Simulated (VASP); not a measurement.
# CuO in VASP: a series of runs

The runs below take CuO through single point, with PBEsol.

Everything below comes from runs of VASP 6.6.1. Logs are shortened: lines on timing, memory, paths and dates and some standing lists are left out, and cuts for length are marked.

## 1. The cell of the first run

The cell holds a sheet with vacuum, 2 atoms: a = 3.187 Å, b = 3.190 Å, c = 23.930 Å, α = 90.00°, β = 90.00°, γ = 119.95°.

## 2. Single point, PBEsol

File INCAR:

```
SYSTEM = CuO
PREC     = Accurate       ! precision mode
ENCUT    = 520            ! plane-wave cutoff, eV
EDIFF    = 1E-6           ! SCF threshold, eV
ISMEAR   = 0              ! smearing method
SIGMA    = 0.1            ! smearing width, eV
LREAL    = .False.        ! projectors in reciprocal space
LASPH    = .True.         ! aspherical terms in the spheres
NELM     = 120            ! most SCF steps
ALGO     = Normal         ! electronic algorithm
ISIF     = 2              ! what is computed and relaxed
LWAVE    = .False.        ! write WAVECAR
LCHARG   = .False.        ! write CHGCAR
LDIPOL   = .True.       
IDIPOL   = 3            
DIPOL    = 0.5 0.5 0.313
GGA      = PS             ! functional
NBANDS   = 16             ! bands
GGA_COMPAT= .False.      
NELMDL   = -8
```

File KPOINTS:

```
Automatic mesh
0
Gamma
  20 20 1
  0 0 0
```

File POSCAR:

```
CuO
1.0
    3.1869041021     -0.0049384334      0.0000000000
   -1.5884508196      2.7666569384      0.0000000000
    0.0000000000      0.0000000000     23.9297854000
Cu O
1 1
Direct
    0.9939394338      0.9942896685      0.3134169352
    0.6608070862      0.3281918215      0.3134169352
```

Potentials or basis: VASP PAW PBE potentials, release 64 (Cu, O).

Launch:

```sh
> cat potpaw_PBE.64/Cu/POTCAR potpaw_PBE.64/O/POTCAR > POTCAR
> mpirun -np 1 vasp_std > vasp.out
```

OUTCAR:

```text
SYSTEM = CuO
   PREC = Accurate
   ENCUT = 520
   EDIFF = 1E-6
   ISMEAR = 0
   LREAL = .False.
   LASPH = .True.
   NELM = 120
   ISIF = 2
   GGA = PS
   NELMDL = -8

 ion  position               nearest neighbor table
   1  0.994  0.994  0.313-   2 1.84   2 1.84   2 1.84
   2  0.661  0.328  0.313-   1 1.84   1 1.84   1 1.84

  LATTYP: Found a simple monoclinic cell.
 ALAT       =     3.1869079284
 B/A-ratio  =     7.5087783951
 C/A-ratio  =     1.0010423713
 COS(beta)  =    -0.4992543453

  Lattice vectors:

 A1 = (   3.1869041021,  -0.0049384334,   0.0000000000)
 A2 = (   0.0000000000,   0.0000000000, -23.9297854000)
 A3 = (  -1.5884508196,   2.7666569384,   0.0000000000)

Analysis of symmetry for initial positions (statically):
=====================================================================
 Subroutine PRICEL returns:
 Original cell was already a primitive cell.

 Routine SETGRP: Setting up the symmetry group for a
 simple monoclinic supercell.

 Subroutine GETGRP returns: Found  2 space group operations
 (whereof  1 operations were pure point group operations)
 out of a pool of  4 trial point group operations.

The static configuration has the point symmetry C_1 .
 The point group associated with its full space group is C_1h.

Analysis of symmetry for dynamics (positions and initial velocities):
=====================================================================
 Subroutine PRICEL returns:
 Original cell was already a primitive cell.

 Routine SETGRP: Setting up the symmetry group for a
 simple monoclinic supercell.

 Subroutine GETGRP returns: Found  2 space group operations
 (whereof  1 operations were pure point group operations)
 out of a pool of  4 trial point group operations.

The dynamic configuration has the point symmetry C_1 .
 The point group associated with its full space group is C_1h.

 Subroutine INISYM returns: Found  2 space group operations
 (whereof  1 operations are pure point group operations),
 and found     1 'primitive' translations

----------------------------------------------------------------------------------------

                                     Primitive cell

  volume of cell :     210.8029

  direct lattice vectors                    reciprocal lattice vectors
     3.186904102 -0.004938433  0.000000000     0.314063571  0.180316732  0.000000000
    -1.588450820  2.766656938  0.000000000     0.000560598  0.361768916  0.000000000
     0.000000000  0.000000000 23.929785400     0.000000000  0.000000000  0.041788925

  length of vectors
     3.186907928  3.190229870 23.929785400     0.362146449  0.361769351  0.041788925

  position of ions in fractional coordinates (direct lattice)
     0.993939434  0.994289669  0.313416935
     0.660807086  0.328191821  0.313416935

  ion indices of the primitive-cell ions
   primitive index   ion index
                 1           1
                 2           2

----------------------------------------------------------------------------------------

 KPOINTS: Automatic mesh

Automatic generation of k-mesh.
 Grid dimensions read from file:
 generate k-points for:   20   20    1

 Generating k-lattice:

  Cartesian coordinates                     Fractional coordinates (reciprocal lattice)
     0.015703179  0.009015837  0.000000000     0.050000000  0.000000000  0.000000000
     0.000028030  0.018088446  0.000000000     0.000000000  0.050000000  0.000000000
     0.000000000  0.000000000  0.041788925     0.000000000  0.000000000  1.000000000

  Length of vectors
     0.018107322  0.018088468  0.041788925

  Shift w.r.t. Gamma in fractional coordinates (k-lattice)
     0.000000000  0.000000000  0.000000000

 Subroutine IBZKPT returns following result:
 ===========================================

 Found    202 irreducible k-points:

 Following reciprocal coordinates:
            Coordinates               Weight
  0.000000  0.000000  0.000000      1.000000
  0.050000  0.000000  0.000000      2.000000
  0.100000  0.000000  0.000000      2.000000
  0.150000  0.000000  0.000000      2.000000
  0.200000  0.000000  0.000000      2.000000
  0.250000 -0.000000  0.000000      2.000000
[... 16 lines left out ...]
 -0.450000  0.050000  0.000000      2.000000
 -0.400000  0.050000  0.000000      2.000000
 [... further k-points ...]
   k-points           NKPTS =    202   k-points in BZ     NKDIM =    202   number of bands    NBANDS=     16
   number of dos      NEDOS =    301   number of ions     NIONS =      2
   total plane-waves  NPLWV = 103680
   dimension x,y,z NGX =    24 NGY =   24 NGZ =  180
   dimension x,y,z NGXF=    48 NGYF=   48 NGZF=  360
   ions per type =               1   1
   NGX,Y,Z   is equivalent  to a cutoff of  12.52, 12.51, 12.51 a.u.
   NGXF,Y,Z  is equivalent  to a cutoff of  25.04, 25.01, 25.01 a.u.
 SYSTEM =  CuO
   PREC   = accura    normal or accurate (medium, high low for compatibility)
   ISTART =      0    job   : 0-new  1-cont  2-samecut
   ICHARG =      2    charge: 1-file 2-atom 10-const
   ISPIN  =      1    spin polarized calculation?
   LNONCOLLINEAR =      F non collinear calculations
   LSORBIT =      F    spin-orbit coupling
   LASPH  =      T    aspherical Exc in radial PAW
   ENCUT  =  520.0 eV  38.22 Ry    6.18 a.u.   5.93  5.93 44.49*2*pi/ulx,y,z
   NELM   =    120;   NELMIN=  2; NELMDL= -8     # of ELM steps
   EDIFF  = 0.1E-05   stopping-criterion for ELM
   LREAL  =      F    real-space projection
   EDIFFG = 0.1E-04   stopping-criterion for IOM
   NSW    =      0    number of steps for IOM
   IBRION =     -1    ionic relax: 0-MD 1-quasi-New 2-CG
   NFREE  =      0    steps in history (QN), initial steepest desc. (CG)
   ISIF   =      2    stress and relaxation
   ISYM   =      2    0-nonsym 1-usesym 2-fastsym
   POTIM  = 0.5000    time-step for ionic-motion
   TEBEG  =    0.0;   TEEND  =   0.0 temperature during run
   PSTRESS=    0.0 pullay stress
   NELECT =      17.0000    total number of electrons
   NUPDOWN=      -1.0000    fix difference up-down
   EMIN   =  10.00;   EMAX   =-10.00  energy-range for DOS
   EFERMI =   0.00;   METHOD = LEGACY
   ISMEAR =     0;   SIGMA  =   0.10  broadening in eV -4-tet -1-fermi 0-gaus
   EFERMI_NEDOS =   21; number of points for ismear=-14 and -15
   IALGO  =     38    algorithm
   IMIX   =      4    mixing-type and parameters
     AMIX     =   0.40;   BMIX     =  1.00
     AMIX_MAG =   1.60;   BMIX_MAG =  1.00
  volume/ion in A,a.u.               =     105.40       711.28
  Fermi-wavevector in a.u.,A,eV,Ry     =   0.707292  1.336589  6.806484  0.500262
  Thomas-Fermi vector in A             =   1.793302
   LORBIT       =      0    0 simple, 1 ext, 2 COOP (PROOUT), +10 PAW based schemes
   GGA     = PS    functional components
   LHFCALC =     F    Hartree Fock is set to
   AEXX    =    0.0000 exact exchange contribution
   IVDW    =     0    specifies the selected vdW correction
   LEPSILON=     F    determine dielectric tensor
   LRPA    =     F    only Hartree local field effects (RPA)
 non-spin polarized calculation
 Gauss-broadening in eV      SIGMA  =   0.10
  energy-cutoff  :      520.00
  volume of cell :      210.80
 maximum number of plane-waves:      5728
   NGX = 11   NGY = 11   NGZ = 89

 dipolmoment           0.000000      0.000000     -0.000057 electrons x Angstroem

 number of electron      17.0000004 magnetization

 dipolmoment           0.000000      0.000000      0.000002 electrons x Angstroem

 Free energy of the ion-electron system (eV)
  ---------------------------------------------------
  ext. energy  EPLUGINS =         0.00000000
  ---------------------------------------------------
  free energy    TOTEN  =       -10.07477556 eV

  energy without entropy =      -10.06161502  energy(sigma->0) =      -10.06819529

 E-fermi :  -4.5162     XC(G=0):  -1.7209

 val. band max:       -4.5556175061   @ k =   0.2000   0.4000   0.0000
 cond. band min:      -4.5146363206   @ k =   0.4000   0.3500   0.0000
 fundamental gap:      0.0409811855
 Fermi energy:        -4.5162342208

 k-point     1 :       0.0000    0.0000    0.0000
  band No.  band energies     occupation
      1     -22.7494      2.00000
      2     -10.0625      2.00000
      3     -10.0589      2.00000
      4      -7.5888      2.00000
      5      -6.3439      2.00000
      6      -6.3423      2.00000
[... 8 lines left out ...]
     15       2.5798      0.00000
     16       2.5877      0.00000

 k-point     2 :       0.0500    0.0000    0.0000
  band No.  band energies     occupation
      1     -22.7370      2.00000
      2     -10.0758      2.00000
      3     -10.0409      2.00000
      4      -7.6211      2.00000
      5      -6.3438      2.00000
      6      -6.3406      2.00000
[... 8 lines left out ...]
     15       2.6293      0.00000
     16       2.6320      0.00000

 k-point     3 :       0.1000    0.0000    0.0000
  band No.  band energies     occupation
      1     -22.7011      2.00000
      2     -10.1186      2.00000
      3      -9.9808      2.00000
      4      -7.7025      2.00000
      5      -6.3495      2.00000
      6      -6.3317      2.00000
[... 8 lines left out ...]
     15       2.7543      0.00000
     16       2.7881      0.00000

 k-point     4 :       0.1500    0.0000    0.0000
  band No.  band energies     occupation
      1     -22.6447      2.00000
      2     -10.1784      2.00000
      3      -9.8832      2.00000
      4      -7.8048      2.00000
      5      -6.3584      2.00000
      6      -6.3192      2.00000
[... 8 lines left out ...]
     15       2.9633      0.00000
     16       3.0469      0.00000
[... 324 lines left out ...]
 k-point    22 :       0.5000    0.0500    0.0000
  band No.  band energies     occupation
      1     -22.2243      2.00000
      2     -10.2988      2.00000
      3      -8.9519      2.00000
      4      -8.2131      2.00000
      5      -6.6611      2.00000
      6      -6.4323      2.00000
[... 8 lines left out ...]
     15       5.8903      0.00000
     16       5.9028      0.00000

 k-point    23 :      -0.4500    0.0500    0.0000
  band No.  band energies     occupation
      1     -22.2503      2.00000
      2     -10.3112      2.00000
      3      -9.0280      2.00000
      4      -8.1965      2.00000
      5      -6.5664      2.00000
      6      -6.4279      2.00000
[... 8 lines left out ...]
     15       5.1083      0.00000
     16       5.4620      0.00000

 k-point    24 :      -0.4000    0.0500    0.0000
  band No.  band energies     occupation
      1     -22.2997      2.00000
      2     -10.3254      2.00000
      3      -9.1617      2.00000
      4      -8.1631      2.00000
      5      -6.4351      2.00000
      6      -6.4196      2.00000
[... 8 lines left out ...]
     15       4.9590      0.00000
     16       5.1906      0.00000

 [... further k-points ...]

------------------------ aborting loop because EDIFF is reached ----------------------------------------

 vacuum level on the upper side and lower side of the slab       (xc-potential included)        -0.007        -0.007

  FORCE on cell =-STRESS in cart. coord.  units (eV):
  Direction    XX          YY          ZZ          XY          YZ          ZX
  --------------------------------------------------------------------------------------
  -------------------------------------------------------------------------------------
  Total       -0.9982474     -1.0037533     -0.0326657     -0.0011397      0.0000000      0.0000000
  in kB       -7.5870374     -7.6288840     -0.2482711     -0.0086624      0.0000000      0.0000000
  external PRESSURE =      -5.1547308 kB  Pullay stress =       0.0000000 kB

 VOLUME and BASIS-vectors are now :
 -----------------------------------------------------------------------------
  energy-cutoff  :      520.00
  volume of cell :      210.80
      direct lattice vectors                 reciprocal lattice vectors
     3.186904102 -0.004938433  0.000000000     0.314063571  0.180316732  0.000000000
    -1.588450820  2.766656938  0.000000000     0.000560598  0.361768916  0.000000000
     0.000000000  0.000000000 23.929785400     0.000000000  0.000000000  0.041788925

 POSITION                                       TOTAL-FORCE (eV/Angst)
 -----------------------------------------------------------------------------------
      1.58821      2.74595      7.50000         0.000124      0.002000      0.000000
      1.58461      0.90473      7.50000        -0.000124     -0.002000      0.000000
 -----------------------------------------------------------------------------------
    total drift:                                0.000480      0.000959     -0.000146

  FREE ENERGIE OF THE ION-ELECTRON SYSTEM (eV)
  ---------------------------------------------------
  free  energy   TOTEN  =       -10.0747755619 eV

  energy  without entropy=      -10.0616150249  energy(sigma->0) =      -10.06819529

 vacuum level on the upper side and lower side of the slab         0.989         0.989
```

Wall time 24 min (1 thread of Oxide Virtual Turin-like, shared host); peak memory 0.78 GiB.

Results:

```
Free energy            : -10.0748 eV
Band gap on the k mesh : zero (an odd number of electrons rules out a gap without spin polarisation)
```

Forces on the atoms (eV/Å):
```
Cu   0.000  0.002  0.000
O    0.000 -0.002  0.000
```

Levels at points of the mesh, in eV from the Fermi level:
```tsv
k point	band 6	band 7	band 8	band 9	band 10	band 11	band 12	band 13
(0.00, 0.00, 0.00)	-1.83	-1.82	1.28	1.28	2.54	4.78	5.47	5.93
(0.50, 0.00, 0.00)	-1.91	-1.38	-0.86	-0.21	7.04	7.34	8.29	9.71
(0.00, 0.50, 0.00)	-1.90	-1.39	-0.86	-0.20	7.03	7.35	8.28	9.70
(0.50, 0.50, 0.00)	-1.91	-1.38	-0.86	-0.21	7.04	7.34	8.29	9.71
```

Caveat: the PAW data sets were made with another functional, which shifts forces and pressure a little; an odd number of electrons without spin polarisation forces a metal; a magnetic or distorted state may lie lower; semilocal functionals often make such compounds metallic where correlation or magnetic order opens a gap, which also shifts bond lengths. With open d or f shells a metallic result of PBEsol can be an artefact of self-interaction; +U or a hybrid may open a gap.

## 3. Single point, PBEsol

File INCAR:

```
SYSTEM = CuO
PREC     = Accurate       ! precision mode
ENCUT    = 520            ! plane-wave cutoff, eV
EDIFF    = 1E-6           ! SCF threshold, eV
ISMEAR   = 0              ! smearing method
SIGMA    = 0.1            ! smearing width, eV
LREAL    = .FALSE.        ! projectors in reciprocal space
LASPH    = .TRUE.         ! aspherical terms in the spheres
NELM     = 120            ! most SCF steps
ALGO     = Normal         ! electronic algorithm
ISIF     = 2              ! what is computed and relaxed
LWAVE    = .FALSE.        ! write WAVECAR
LCHARG   = .FALSE.        ! write CHGCAR
LDIPOL   = .TRUE.       
IDIPOL   = 3            
DIPOL    = 0.5 0.5 0.313
GGA      = PS             ! functional
NBANDS   = 16             ! bands
GGA_COMPAT= .FALSE.      
NELMDL   = -8
```

File KPOINTS:

```
Automatic mesh
0
Gamma
  20 20 1
  0.5 0.5 0
```

POSCAR is that of step 2.

Potentials or basis: VASP PAW PBE potentials, release 64 (Cu, O).

Launch:

```sh
> cat potpaw_PBE.64/Cu/POTCAR potpaw_PBE.64/O/POTCAR > POTCAR
> mpirun -np 1 vasp_std > vasp.out
```

Run time: 25 min. Hardware: 1 thread of Oxide Virtual Turin-like, shared host; peak memory 0.77 GiB.

It converged, with:

| Property | Result |
| --- | --- |
| Free energy | -10.0756 eV |
| Largest force | 0.003 eV/Å |
| Band gap on the k mesh | zero (an odd number of electrons rules out a gap without spin polarisation) |

Forces on the atoms (eV/Å):
```
Cu   0.002  0.002  0.000
O   -0.002 -0.002  0.000
```

Levels at points of the mesh, in eV from the Fermi level:
```tsv
k point	band 6	band 7	band 8	band 9	band 10	band 11	band 12	band 13
(0.03, 0.03, 0.00)	-1.82	-1.78	1.19	1.25	2.64	4.81	5.51	5.97
```

Caveat: the PAW data sets were made with another functional, which shifts forces and pressure a little; an odd number of electrons without spin polarisation forces a metal; a magnetic or distorted state may lie lower; semilocal functionals often make such compounds metallic where correlation or magnetic order opens a gap, which also shifts bond lengths. With open d or f shells a metallic result of PBEsol can be an artefact of self-interaction; +U or a hybrid may open a gap.

The gap in the log of VASP goes by the Fermi energy; the results here count the filled bands.